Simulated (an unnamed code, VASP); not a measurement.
P in VASP and in the unnamed code

```xyz
8
Lattice="3.2962 0.0000 0.0000 0.0000 4.4392 0.0000 0.0000 0.0000 21.7462" Properties=species:S:1:pos:R:3 pbc="T T T"
P     1.6481    4.0729    4.5000
P     0.0000    2.5858    4.5000
P     1.6481    0.3663    6.6231
P     0.0000    1.8533    6.6231
P     2.8842    2.0309    9.5831
P     1.2361    0.5439    9.5831
P     2.8842   -1.6757   11.7062
P     1.2361   -0.1886   11.7062
```

Alike in both runs: task single point; functional PBE; dispersion D3(BJ); k mesh 8 × 6 × 1; occupations gaussian, width 0.05 eV; no spin polarisation.

|  | VASP | unnamed code |
| --- | --- | --- |
| version | VASP 6.6.1 | unnamed code |
| potentials or method | VASP PAW PBE potentials, release 64 (P) | scalar-relativistic, plane waves, PAW |
| plane-wave cutoff (eV) | 520 | 420 |
| valence electrons in the cell | 40 | 40 |

```csv
,VASP,unnamed code,unnamed code less VASP
gap on the k mesh at the Fermi level (eV),0.40,0.41,+0.010
least direct gap on the mesh (eV),0.41,0.42,+0.017
rms of the force components (eV/Å),0.155,0.153,-0.0014
```

Atom by atom the forces differ by 0.032 eV/Å (rms over components). The unnamed code's warnings: xc potential rough in thin density.

How long it took:

|  | VASP | unnamed code |
| --- | --- | --- |
| wall time | not given | 30 s |
| run on | 1 core | 1 thread |
| processor | Intel Xeon 6975P-C (Granite Rapids) | Arm Neoverse V1 |
| launch command | `mpirun -np 1 vasp_std > vasp.out` | `dft run input.yaml --threads 1 --pin off --max-ram 3072MiB --backend cpu --events-out ev --progress --plain --runs-dir out` |

Each run was timed once on a shared host, so it is rough. A run may also have computed things that aren't shown. The unnamed code was a development build.
